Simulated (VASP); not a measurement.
BaCd3Se4:

```xyz
8
Lattice="4.2299 -4.3786 0.0000 4.2299 4.3786 0.0000 0.0000 0.0000 7.0227" Properties=species:S:1:pos:R:3 pbc="T T T"
Ba    0.0000    0.0000    0.0000
Cd    0.0000    0.0000    4.7481
Cd    0.0000    0.0000    2.2746
Cd    4.2299    0.0000    0.0000
Se    4.2299   -1.4874    1.0164
Se    4.2299    1.4874    1.0164
Se    4.2299    1.4874    6.0063
Se    4.2299   -1.4874    6.0063
```

The cell was generated, and may not be a known phase.

| Item | Value |
| --- | --- |
| Program | VASP 6.6.1 |
| Task | relaxation of cell and atoms |
| Functional | PBE |
| Potentials or basis | VASP PAW PBE potentials, release 64 (Ba_sv, Cd, Se) |
| Cutoff | 600 eV |
| k mesh | 2 × 2 × 2 |
| Occupations | gaussian, width 0.15 eV |
| Spin | no spin polarisation |

At the start: pressure 71.7 GPa; volume 32.52 Å³/atom.

Task: Where does the relaxation end?

Result: Over 30 steps the energy falls by 5653.2 meV/atom and the volume is 33.43 Å³/atom (+2.8 %); space group Cmmm (No. 65, to 0.1 Å) before and after.

The path:
| step | energy change (eV) | largest force (eV/Å) | pressure (GPa) | volume (Å³) |
| --- | --- | --- | --- | --- |
| 1 | 0.0000 | 39.4820 | 71.66 | 260.13 |
| 2 | -5.4506 | 1.3748 | -16.51 | 1098.05 |
| 3 | -38.6847 | 1.7972 | -3.02 | 547.96 |
| 4 | -38.8350 | 1.7937 | -3.01 | 537.86 |
| 5 | -40.4365 | 2.6134 | -1.01 | 386.47 |
| 6 | -40.4368 | 2.6671 | -0.29 | 370.24 |
| 7 | -40.4441 | 2.6479 | -0.56 | 375.83 |
| 8 | -42.5806 | 0.4127 | -0.09 | 369.85 |
| 9 | -42.6707 | 1.0715 | 0.69 | 367.20 |
| 10 | -42.9981 | 0.4564 | -0.78 | 375.60 |
| 11 | -43.0820 | 0.1674 | -1.76 | 382.53 |
| 12 | -43.3939 | 0.1773 | -1.57 | 363.50 |
| 13 | -44.0146 | 0.8267 | -0.42 | 305.65 |
| 14 | -44.1571 | 0.6647 | -0.59 | 291.09 |
| 15 | -44.1621 | 0.6566 | -0.58 | 287.54 |
| 16 | -44.4078 | 0.7464 | -0.77 | 281.93 |
| 17 | -44.9974 | 0.5286 | -0.25 | 264.93 |
| 18 | -42.8731 | 7.0268 | 7.95 | 230.21 |
| 19 | -45.0065 | 0.4987 | 0.00 | 261.89 |
| 20 | -45.0171 | 0.3696 | 0.70 | 255.55 |
| 21 | -45.0287 | 0.4024 | 0.36 | 258.28 |
| 22 | -45.1138 | 0.3062 | 0.64 | 259.06 |
| 23 | -45.1236 | 0.2657 | 0.84 | 259.41 |
| 24 | -45.1728 | 0.2094 | -0.01 | 266.23 |
| 25 | -45.1799 | 0.2183 | -0.44 | 270.20 |
| 26 | -45.2015 | 0.1662 | -0.21 | 268.74 |
| 27 | -45.2141 | 0.1640 | 0.19 | 266.42 |
| 28 | -45.2227 | 0.0894 | -0.03 | 267.59 |
| 29 | -45.2227 | 0.0909 | -0.05 | 267.65 |
| 30 | -45.2253 | 0.0324 | 0.10 | 267.45 |

Final structure:
```
CELL_PARAMETERS angstrom
3.19853 -4.16633 0.00000
3.19853 4.16633 0.00000
0.00000 0.00000 10.03465
ATOMIC_POSITIONS crystal
Ba 0.00000 0.00000 0.00000
Cd 0.00000 0.00000 0.63765
Cd 0.00000 0.00000 0.36235
Cd 0.50000 0.50000 0.00000
Se 0.72539 0.27461 0.21874
Se 0.27461 0.72539 0.21874
Se 0.27461 0.72539 0.78126
Se 0.72539 0.27461 0.78126
```

Caveat: the k points lie up to 0.62 Å⁻¹ apart in the final cell, too coarse for converged energies and pressures of a metal; a cell axis changed by over 15 % at a fixed basis, so the end point is rough; the relaxation stopped at a loose force limit of 0.08 eV/Å, so its end isn't a converged minimum.

Time and hardware: the PBE cell relaxation behind this (8 atoms in its input) took 65 min (wall time) on one MPI rank of Intel Xeon 8259CL. The command was `mpirun -np 1 vasp_std > vasp.out`. The host was shared, so the time is rough.
